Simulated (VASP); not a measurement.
Runs of VASP 6.6.1 on Ni. The structure is that of space group Fd-3m (No. 227), or close to it. The cells are those of the table. This isn't the form of Ni at room conditions, which is fcc.

```csv
level,potentials or basis,cell,k mesh for the DOS,occupations for the DOS,gap on the mesh (eV),pressure (GPa),moment (μB)
PBE,"VASP PAW PBE potentials, release 64 (Ni)","a = 3.610 Å, angles 60.0°, 2 atoms",-,-,none,0.0,(a)
PBE,"VASP PAW PBE potentials, release 64 (Ni)","a = 3.351 Å, angles 60.0°, 2 atoms",-,-,none,33.1,(b)
PBE,"VASP PAW PBE potentials, release 64 (Ni)","a = 3.485 Å, angles 60.0°, 2 atoms",21 × 21 × 21,tetrahedron,-,-,1.55
LDA,"VASP PAW LDA potentials, release 64 (Ni)","a = 3.610 Å, angles 60.0°, 2 atoms",-,-,none,-9.1,1.50
```

Alike in all rows: task single point; spin collinear, ferromagnetic start; k mesh 14 × 14 × 14; cutoff (eV) 520; smearing fermi-dirac 0.1 eV.

Q: Fill in the values left out.

A: (a) 1.56; (b) 1.53.

Caveats: the cell stands under pressure (at least some runs); the cell stands under tension (at least some runs).

A gap of «none» marks levels without a gap at the run's occupations.

Timing: 4 timed runs behind this (inputs of 2 atoms) took 95 s to 3.4 min of wall time each, on one MPI rank of Intel Xeon Platinum 8488C (Sapphire Rapids). For example: LDA single point, 95 s; PBE single point (2 runs), 98 s to 1.7 min each. Launch command: `mpirun -np 1 vasp_std > vasp.out`. This isn't a like-for-like benchmark. The hosts were shared with other jobs.
